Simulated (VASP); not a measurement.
# As (Im-3m) in VASP: a series of runs

The runs below take As through single point, with PBE.

Everything below comes from runs of VASP 6.6.1. Logs are shortened: lines on timing, memory, paths and dates and some standing lists are left out, and cuts for length are marked.

## Step 1: The cell of the first run

It takes space group Im-3m (No. 229, cubic). Conventional cell: a = 5.215 Å, b = 5.215 Å, c = 5.215 Å, α = 90.00°, β = 90.00°, γ = 90.00°. As (site symmetry 4/mmm) has 4 As at 2.61 Å within 3.4 Å.

This isn't the form of As at room conditions, which is rhombohedral.

## Step 2: Single point, PBE

INCAR

```
ALGO = Normal
EDIFF = 1E-6
ENCUT = 500
GGA = PE
GGA_COMPAT = F
ISIF = 2
ISMEAR = 0
LASPH = T
LCHARG = T
LELF = T
LREAL = F
LVHAR = T
LWAVE = F
NBANDS = 14
NELM = 120
PREC = Accurate
SIGMA = 0.1
```

KPOINTS

```
k-points
0
Gamma
  12 12 12
```

POSCAR

```
As
1.0
   -2.6072550662      2.6072550662      2.6072550662
    2.6072550662     -2.6072550662      2.6072550662
    2.6072550662      2.6072550662     -2.6072550662
As
3
Direct
    0.0000000000      0.5000000000      0.5000000000
    0.5000000000      0.0000000000      0.5000000000
    0.5000000000      0.5000000000      0.0000000000
```

Potentials or basis: VASP PAW PBE potentials, release 64 (As).

The run is started by

```bash
> cat potpaw_PBE.64/As/POTCAR > POTCAR
> mpirun -np 1 vasp_std > vasp.out
```

OUTCAR:

```text
EDIFF = 1E-6
   ENCUT = 500
   GGA = PE
   ISIF = 2
   ISMEAR = 0
   LASPH = T
   LREAL = F
   NELM = 120
   PREC = Accurate

 ion  position               nearest neighbor table
   1  0.000  0.500  0.500-   2 2.61   3 2.61   3 2.61   2 2.61
   2  0.500  0.000  0.500-   1 2.61   3 2.61   3 2.61   1 2.61
   3  0.500  0.500  0.000-   1 2.61   2 2.61   2 2.61   1 2.61

  LATTYP: Found a body centered cubic cell.
 ALAT       =     5.2145101324

  Lattice vectors:

 A1 = (  -2.6072550662,   2.6072550662,   2.6072550662)
 A2 = (   2.6072550662,  -2.6072550662,   2.6072550662)
 A3 = (   2.6072550662,   2.6072550662,  -2.6072550662)

Analysis of symmetry for initial positions (statically):
=====================================================================
 Subroutine PRICEL returns:
 Original cell was already a primitive cell.

 Routine SETGRP: Setting up the symmetry group for a
 body centered cubic supercell.

 Subroutine GETGRP returns: Found 48 space group operations
 (whereof 48 operations were pure point group operations)
 out of a pool of 48 trial point group operations.

The static configuration has the point symmetry O_h .

Analysis of symmetry for dynamics (positions and initial velocities):
=====================================================================
 Subroutine PRICEL returns:
 Original cell was already a primitive cell.

 Routine SETGRP: Setting up the symmetry group for a
 body centered cubic supercell.

 Subroutine GETGRP returns: Found 48 space group operations
 (whereof 48 operations were pure point group operations)
 out of a pool of 48 trial point group operations.

The dynamic configuration has the point symmetry O_h .

 Subroutine INISYM returns: Found 48 space group operations
 (whereof 48 operations are pure point group operations),
 and found     1 'primitive' translations

----------------------------------------------------------------------------------------

                                     Primitive cell

  volume of cell :      70.8942

  direct lattice vectors                    reciprocal lattice vectors
    -2.607255066  2.607255066  2.607255066     0.000000000  0.191772568  0.191772568
     2.607255066 -2.607255066  2.607255066     0.191772568  0.000000000  0.191772568
     2.607255066  2.607255066 -2.607255066     0.191772568  0.191772568  0.000000000

  length of vectors
     4.515898243  4.515898243  4.515898243     0.271207367  0.271207367  0.271207367

  position of ions in fractional coordinates (direct lattice)
     0.000000000  0.500000000  0.500000000
     0.500000000  0.000000000  0.500000000
     0.500000000  0.500000000  0.000000000

  ion indices of the primitive-cell ions
   primitive index   ion index
                 1           1
                 2           2
                 3           3

----------------------------------------------------------------------------------------

 KPOINTS: k-points

Automatic generation of k-mesh.
 Grid dimensions read from file:
 generate k-points for:   12   12   12

 Generating k-lattice:

  Cartesian coordinates                     Fractional coordinates (reciprocal lattice)
     0.000000000  0.015981047  0.015981047     0.083333333  0.000000000  0.000000000
     0.015981047  0.000000000  0.015981047     0.000000000  0.083333333  0.000000000
     0.015981047  0.015981047  0.000000000     0.000000000  0.000000000  0.083333333

  Length of vectors
     0.022600614  0.022600614  0.022600614

  Shift w.r.t. Gamma in fractional coordinates (k-lattice)
     0.000000000  0.000000000  0.000000000

 Subroutine IBZKPT returns following result:
 ===========================================

 Found     72 irreducible k-points:

 Following reciprocal coordinates:
            Coordinates               Weight
  0.000000  0.000000  0.000000      1.000000
  0.083333  0.000000  0.000000     12.000000
  0.166667  0.000000  0.000000     12.000000
  0.250000  0.000000  0.000000     12.000000
  0.333333  0.000000  0.000000     12.000000
  0.416667  0.000000  0.000000     12.000000
[... 16 lines left out ...]
  0.333333  0.083333  0.083333     24.000000
  0.416667  0.083333  0.083333     12.000000
 [... further k-points ...]
   k-points           NKPTS =     72   k-points in BZ     NKDIM =     72   number of bands    NBANDS=     14
   number of dos      NEDOS =    301   number of ions     NIONS =      3
   total plane-waves  NPLWV =  46656
   dimension x,y,z NGX =    36 NGY =   36 NGZ =   36
   dimension x,y,z NGXF=    72 NGYF=   72 NGZF=   72
   ions per type =               3
   NGX,Y,Z   is equivalent  to a cutoff of  13.25, 13.25, 13.25 a.u.
   NGXF,Y,Z  is equivalent  to a cutoff of  26.51, 26.51, 26.51 a.u.
 SYSTEM =  unknown system
   PREC   = accura    normal or accurate (medium, high low for compatibility)
   ISTART =      0    job   : 0-new  1-cont  2-samecut
   ICHARG =      2    charge: 1-file 2-atom 10-const
   ISPIN  =      1    spin polarized calculation?
   LNONCOLLINEAR =      F non collinear calculations
   LSORBIT =      F    spin-orbit coupling
   LASPH  =      T    aspherical Exc in radial PAW
   ENCUT  =  500.0 eV  36.75 Ry    6.06 a.u.   8.23  8.23  8.23*2*pi/ulx,y,z
   NELM   =    120;   NELMIN=  2; NELMDL= -5     # of ELM steps
   EDIFF  = 0.1E-05   stopping-criterion for ELM
   LREAL  =      F    real-space projection
   EDIFFG = 0.1E-04   stopping-criterion for IOM
   NSW    =      0    number of steps for IOM
   IBRION =     -1    ionic relax: 0-MD 1-quasi-New 2-CG
   NFREE  =      0    steps in history (QN), initial steepest desc. (CG)
   ISIF   =      2    stress and relaxation
   ISYM   =      2    0-nonsym 1-usesym 2-fastsym
   POTIM  = 0.5000    time-step for ionic-motion
   TEBEG  =    0.0;   TEEND  =   0.0 temperature during run
   PSTRESS=    0.0 pullay stress
   NELECT =      15.0000    total number of electrons
   NUPDOWN=      -1.0000    fix difference up-down
   EMIN   =  10.00;   EMAX   =-10.00  energy-range for DOS
   EFERMI =   0.00;   METHOD = LEGACY
   ISMEAR =     0;   SIGMA  =   0.10  broadening in eV -4-tet -1-fermi 0-gaus
   EFERMI_NEDOS =   21; number of points for ismear=-14 and -15
   IALGO  =     38    algorithm
   IMIX   =      4    mixing-type and parameters
     AMIX     =   0.40;   BMIX     =  1.00
     AMIX_MAG =   1.60;   BMIX_MAG =  1.00
  volume/ion in A,a.u.               =      23.63       159.47
  Fermi-wavevector in a.u.,A,eV,Ry     =   0.975518  1.843461 12.947772  0.951634
  Thomas-Fermi vector in A             =   2.106063
   LORBIT       =      0    0 simple, 1 ext, 2 COOP (PROOUT), +10 PAW based schemes
   GGA     = PE    functional components
   LHFCALC =     F    Hartree Fock is set to
   AEXX    =    0.0000 exact exchange contribution
   IVDW    =     0    specifies the selected vdW correction
   LEPSILON=     F    determine dielectric tensor
   LRPA    =     F    only Hartree local field effects (RPA)
 non-spin polarized calculation
 Gauss-broadening in eV      SIGMA  =   0.10
  energy-cutoff  :      500.00
  volume of cell :       70.89
 maximum number of plane-waves:      1865
 NGX is ok and might be reduce to    36

 number of electron      15.0000003 magnetization

 Free energy of the ion-electron system (eV)
  ---------------------------------------------------
  ext. energy  EPLUGINS =         0.00000000
  ---------------------------------------------------
  free energy    TOTEN  =       -12.14808358 eV

  energy without entropy =      -12.13794806  energy(sigma->0) =      -12.14301582

 E-fermi :   3.9613     XC(G=0):  -9.5799

 val. band max:        3.9378389475   @ k =  -0.4167   0.5000   0.1667
 cond. band min:       3.9870709824   @ k =  -0.3333   0.4167   0.0833
 fundamental gap:      0.0492320349
 Fermi energy:         3.9613099285

 k-point     1 :       0.0000    0.0000    0.0000
  band No.  band energies     occupation
      1     -10.1655      2.00000
      2      -3.7726      2.00000
      3      -3.7726      2.00000
      4      -0.2593      2.00000
      5      -0.2593      2.00000
      6      -0.2593      2.00000
      7       3.6586      1.99998
      8       3.6586      1.99998
      9       3.6586      1.99998
     10       8.0286      0.00000
     11       8.0286      0.00000
     12       8.0286      0.00000
     13       8.8612      0.00000
     14      11.2480      0.00000

 k-point     2 :       0.0833    0.0000    0.0000
  band No.  band energies     occupation
      1     -10.1050      2.00000
      2      -4.0528      2.00000
      3      -3.8705      2.00000
      4      -0.3017      2.00000
      5      -0.0714      2.00000
      6       0.0330      2.00000
      7       3.4083      2.00000
      8       3.5628      2.00000
      9       3.7452      1.99776
     10       8.2111      0.00000
     11       8.2433      0.00000
     12       8.3096      0.00000
     13       9.1480      0.00000
     14      10.6388      0.00000

 k-point     3 :       0.1667    0.0000    0.0000
  band No.  band energies     occupation
      1      -9.9252      2.00000
      2      -4.7074      2.00000
      3      -4.1033      2.00000
      4      -0.4130      2.00000
      5       0.4260      2.00000
      6       0.7232      2.00000
      7       2.8786      2.00000
      8       3.3313      2.00000
      9       3.9946      0.63729
     10       8.7416      0.00000
     11       8.7815      0.00000
     12       8.8235      0.00000
     13       9.4512      0.00000
     14       9.6955      0.00000

 k-point     4 :       0.2500    0.0000    0.0000
  band No.  band energies     occupation
      1      -9.6319      2.00000
      2      -5.4940      2.00000
      3      -4.3660      2.00000
      4      -0.5553      2.00000
      5       1.1140      2.00000
      6       1.5327      2.00000
      7       2.3985      2.00000
      8       3.0656      2.00000
      9       4.3667      0.00000
     10       8.2125      0.00000
     11       8.4206      0.00000
     12       9.5793      0.00000
     13       9.6374      0.00000
     14       9.6862      0.00000

 k-point     5 :       0.3333    0.0000    0.0000
  band No.  band energies     occupation
      1      -9.2396      2.00000
      2      -6.2846      2.00000
      3      -4.5876      2.00000
      4      -0.6878      2.00000
      5       1.7402      2.00000
      6       1.8938      2.00000
      7       2.7090      2.00000
      8       2.8389      2.00000
      9       4.7481      0.00000
     10       7.1204      0.00000
     11       7.3038      0.00000
[... 276 lines left out ...]
 k-point    22 :       0.2500    0.0833    0.0833
  band No.  band energies     occupation
      1      -9.1200      2.00000
      2      -6.2572      2.00000
      3      -5.1584      2.00000
      4       0.1457      2.00000
      5       1.2480      2.00000
      6       1.9402      2.00000
      7       2.5364      2.00000
      8       3.6103      2.00000
      9       4.6131      0.00000
     10       7.0492      0.00000
     11       7.3207      0.00000
     12       9.4445      0.00000
     13      10.4127      0.00000
     14      11.1916      0.00000

 k-point    23 :       0.3333    0.0833    0.0833
  band No.  band energies     occupation
      1      -8.6690      2.00000
      2      -6.9540      2.00000
      3      -5.2962      2.00000
      4       0.0615      2.00000
      5       0.9706      2.00000
      6       2.7329      2.00000
      7       3.3014      2.00000
      8       3.7093      1.99963
      9       4.8271      0.00000
     10       6.2261      0.00000
     11       6.2439      0.00000
     12       9.7567      0.00000
     13      11.0982      0.00000
     14      12.1194      0.00000

 k-point    24 :       0.4167    0.0833    0.0833
  band No.  band energies     occupation
      1      -8.3842      2.00000
      2      -7.3228      2.00000
      3      -5.3439      2.00000
      4       0.0307      2.00000
      5       0.8762      2.00000
      6       3.1694      2.00000
      7       3.3720      2.00000
      8       4.2036      0.00061
      9       4.7201      0.00000
     10       5.6022      0.00000
     11       5.9956      0.00000
     12       9.8634      0.00000
     13      11.8487      0.00000
     14      12.0698      0.00000

 [... further k-points ...]

------------------------ aborting loop because EDIFF is reached ----------------------------------------

  FORCE on cell =-STRESS in cart. coord.  units (eV):
  Direction    XX          YY          ZZ          XY          YZ          ZX
  --------------------------------------------------------------------------------------
  -------------------------------------------------------------------------------------
  Total        0.0633751      0.0633751      0.0633751      0.0000000      0.0000000      0.0000000
  in kB        1.4322500      1.4322500      1.4322500      0.0000000      0.0000000      0.0000000
  external PRESSURE =       1.4322500 kB  Pullay stress =       0.0000000 kB

 VOLUME and BASIS-vectors are now :
 -----------------------------------------------------------------------------
  energy-cutoff  :      500.00
  volume of cell :       70.89
      direct lattice vectors                 reciprocal lattice vectors
    -2.607255066  2.607255066  2.607255066     0.000000000  0.191772568  0.191772568
     2.607255066 -2.607255066  2.607255066     0.191772568  0.000000000  0.191772568
     2.607255066  2.607255066 -2.607255066     0.191772568  0.191772568  0.000000000

 POSITION                                       TOTAL-FORCE (eV/Angst)
 -----------------------------------------------------------------------------------
      2.60726      0.00000      0.00000         0.000000      0.000000     -0.000000
      0.00000      2.60726      0.00000         0.000000     -0.000000      0.000000
      0.00000      0.00000      2.60726        -0.000000      0.000000     -0.000000
 -----------------------------------------------------------------------------------
    total drift:                                0.000000      0.000000     -0.000000

  FREE ENERGIE OF THE ION-ELECTRON SYSTEM (eV)
  ---------------------------------------------------
  free  energy   TOTEN  =       -12.1480835805 eV

  energy  without entropy=      -12.1379480600  energy(sigma->0) =      -12.14301582
```

Run time: 35 s. Hardware: 1 thread of Intel Xeon 8481C, shared host; peak memory 0.23 GiB.

What came out:

* Free energy: -12.1481 eV
* Pressure: 0.1 GPa
* Band gap on the k mesh: zero (an odd number of electrons rules out a gap without spin polarisation)

Levels at points of the mesh, in eV from the Fermi level:
```tsv
k point	band 4	band 5	band 6	band 7	band 8	band 9	band 10	band 11	band 12	band 13
(0.00, 0.00, 0.00)	-4.22	-4.22	-4.22	-0.30	-0.30	-0.30	4.07	4.07	4.07	4.90
(0.50, 0.00, 0.00)	-4.77	-2.52	-1.32	-0.90	0.23	0.73	1.62	2.32	7.40	8.34
(0.50, 0.50, 0.50)	-5.87	-5.87	-5.87	1.10	1.10	1.10	5.95	7.82	7.82	7.82
```

Caveat: an odd number of electrons without spin polarisation forces a metal; a magnetic or distorted state may lie lower.

## Step 3: Single point, PBE

This run uses another cell than the first one, of 23.36 Å³/atom.

INCAR

```
SYSTEM = As
PREC = Accurate ; ENCUT = 500
EDIFF = 1E-6 ; ISMEAR = 0
SIGMA = 0.1 ; LREAL = .FALSE.
LASPH = .TRUE. ; NELM = 120
ALGO = Normal ; ISIF = 2
LWAVE = .FALSE. ; LCHARG = .TRUE.
GGA = PE ; LELF = .TRUE.
LVHAR = .TRUE. ; NBANDS = 14
GGA_COMPAT = .FALSE.
```

KPOINTS

```
Automatic mesh
0
G
  6 6 6
  0 0 0
```

POSCAR

```
As
1.0
   -2.5972456281      2.5972456281      2.5972456281
    2.5972456281     -2.5972456281      2.5972456281
    2.5972456281      2.5972456281     -2.5972456281
As
3
Direct
    0.0000000000      0.5000000000      0.5000000000
    0.5000000000      0.0000000000      0.5000000000
    0.5000000000      0.5000000000      0.0000000000
```

Potentials or basis: VASP PAW PBE potentials, release 64 (As).

The run is started by

```bash
> cat potpaw_PBE.64/As/POTCAR > POTCAR
> mpirun -np 1 vasp_std > vasp.out
```

OUTCAR:

```text
SYSTEM = As
   PREC = Accurate
   ENCUT = 500
   EDIFF = 1E-6
   ISMEAR = 0
   LREAL = .FALSE.
   LASPH = .TRUE.
   NELM = 120
   ISIF = 2
   GGA = PE

 ion  position               nearest neighbor table
   1  0.000  0.500  0.500-   2 2.60   3 2.60   3 2.60   2 2.60
   2  0.500  0.000  0.500-   1 2.60   3 2.60   3 2.60   1 2.60
   3  0.500  0.500  0.000-   1 2.60   2 2.60   2 2.60   1 2.60

  LATTYP: Found a body centered cubic cell.
 ALAT       =     5.1944912562

  Lattice vectors:

 A1 = (  -2.5972456281,   2.5972456281,   2.5972456281)
[... 453 lines left out ...]
  Direction    XX          YY          ZZ          XY          YZ          ZX
  --------------------------------------------------------------------------------------
  -------------------------------------------------------------------------------------
  Total        0.0400485      0.0400485      0.0400485      0.0000000      0.0000000     -0.0000000
  in kB        0.9155822      0.9155822      0.9155822      0.0000000      0.0000000     -0.0000000
  external PRESSURE =       0.9155822 kB  Pullay stress =       0.0000000 kB

 VOLUME and BASIS-vectors are now :
 -----------------------------------------------------------------------------
  energy-cutoff  :      500.00
  volume of cell :       70.08
      direct lattice vectors                 reciprocal lattice vectors
    -2.597245628  2.597245628  2.597245628     0.000000000  0.192511634  0.192511634
     2.597245628 -2.597245628  2.597245628     0.192511634  0.000000000  0.192511634
     2.597245628  2.597245628 -2.597245628     0.192511634  0.192511634  0.000000000

 POSITION                                       TOTAL-FORCE (eV/Angst)
 -----------------------------------------------------------------------------------
      2.59725      0.00000      0.00000         0.000000     -0.000000      0.000000
      0.00000      2.59725      0.00000        -0.000000      0.000000     -0.000000
      0.00000      0.00000      2.59725         0.000000      0.000000     -0.000000
 -----------------------------------------------------------------------------------
    total drift:                                0.000000      0.000000     -0.000000

  FREE ENERGIE OF THE ION-ELECTRON SYSTEM (eV)
  ---------------------------------------------------
  free  energy   TOTEN  =       -12.1378567263 eV

  energy  without entropy=      -12.1201294441  energy(sigma->0) =      -12.12899309
```

OSZICAR:

```text
N       E                     dE             d eps       ncg     rms          rms(c)
DAV:   1     0.481246811067E+02    0.48125E+02   -0.54962E+03   448   0.832E+02
DAV:   2    -0.902113119134E+01   -0.57146E+02   -0.52936E+02   608   0.129E+02
DAV:   3    -0.121156879500E+02   -0.30946E+01   -0.30462E+01   562   0.328E+01
DAV:   4    -0.121406421176E+02   -0.24954E-01   -0.24929E-01   520   0.331E+00
DAV:   5    -0.121408198540E+02   -0.17774E-03   -0.17773E-03   562   0.278E-01    0.329E+00
DAV:   6    -0.121383698191E+02    0.24500E-02   -0.33870E-03   502   0.344E-01    0.193E+00
DAV:   7    -0.121377833882E+02    0.58643E-03   -0.69068E-03   550   0.492E-01    0.770E-02
DAV:   8    -0.121378543148E+02   -0.70927E-04   -0.21040E-04   514   0.959E-02    0.959E-03
DAV:   9    -0.121378570595E+02   -0.27446E-05   -0.22818E-06   542   0.111E-02    0.546E-03
DAV:  10    -0.121378567263E+02    0.33311E-06   -0.83550E-07   394   0.590E-03
   1 F= -.12137857E+02 E0= -.12128993E+02  d E =-.177273E-01
```

stdout:

```text
POSCAR found type information on POSCAR As
 POSCAR found :  1 types and       3 ions
 scaLAPACK will be used
 LDA part: xc-table for (Slater+PW92), standard interpolation
 POSCAR, INCAR and KPOINTS ok, starting setup
 FFT: planning ... GRIDC
 FFT: planning ... GRID_SOFT
 FFT: planning ... GRID
 WAVECAR not read
 entering main loop
```

Run time: 14 s. Hardware: 1 thread of Intel Xeon 8481C, shared host; peak memory 0.2 GiB.

What came out:

* Free energy: -12.1379 eV
* Pressure: 0.1 GPa
* Band gap on the k mesh: zero (an odd number of electrons rules out a gap without spin polarisation)

Levels at points of the mesh, in eV from the Fermi level:
```csv
k point,band 4,band 5,band 6,band 7,band 8,band 9,band 10,band 11
"(0.00, 0.00, 0.00)",-4.46,-4.46,-4.46,-0.46,-0.46,-0.46,3.88,3.88
"(0.50, 0.00, 0.00)",-5.02,-2.71,-1.50,-1.10,0.05,0.58,1.48,2.19
"(0.50, 0.50, 0.50)",-6.12,-6.12,-6.12,0.96,0.96,0.96,5.87,7.65
```

Caveat: an odd number of electrons without spin polarisation forces a metal; a magnetic or distorted state may lie lower.

The gap in the log of VASP goes by the Fermi energy; the results here count the filled bands.